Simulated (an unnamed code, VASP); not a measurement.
Si: VASP beside the unnamed code

```
Si
1.0
     2.71547   -2.71547    0.00000
     2.71547    0.00000   -2.71547
     6.58564    6.58564    6.58564
Si
6
Direct
  0.66667 0.66667 0.44667
  0.00000 0.00000 0.17178
  0.33333 0.33333 0.72155
  0.66667 0.66667 0.65283
  0.00000 0.00000 0.37794
  0.33333 0.33333 0.10306
```

Alike in both runs: task single point; functional r2SCAN; k mesh 8 × 8 × 3; occupations gaussian, width 0.05 eV; no spin polarisation.

```csv
,VASP,unnamed code
version,VASP 6.6.1,unnamed code
potentials or method,"VASP PAW PBE potentials, release 64 (Si)","scalar-relativistic, plane waves, PAW"
plane-wave cutoff (eV),520,500
valence electrons in the cell,24,24
```

The unnamed code gave:

```
gap on the k mesh at the Fermi level (eV)                     : none
pressure (GPa)                                                : -1.0
traceless stress, the component that is largest in VASP (GPa) : -0.84
rms of the force components (eV/Å)                            : 0.295
```

Question: What did VASP give for the same quantities?

Answer: gap on the k mesh at the Fermi level (eV): none; pressure (GPa): -1.2; traceless stress, the component that is largest in VASP (GPa): -0.84; rms of the force components (eV/Å): 0.298.

VASP's potentials were made for PBE, not for r2SCAN. Atom by atom the forces differ by 0.008 eV/Å (rms over components). A gap of «none» marks a metal or a gap that the smearing closes.

Run times:

- unnamed code: 6.7 s of wall time on 2 threads of an Arm Neoverse V1, started by `dft run input.yaml --threads 2 --pin off --max-ram 5120MiB --backend cpu --events-out ev --progress --plain --runs-dir out`.

Each run was timed once on a host shared with other jobs, which can slow it. A time includes anything else that the run computed. The unnamed code was a development build. These times show the scale of the cost.
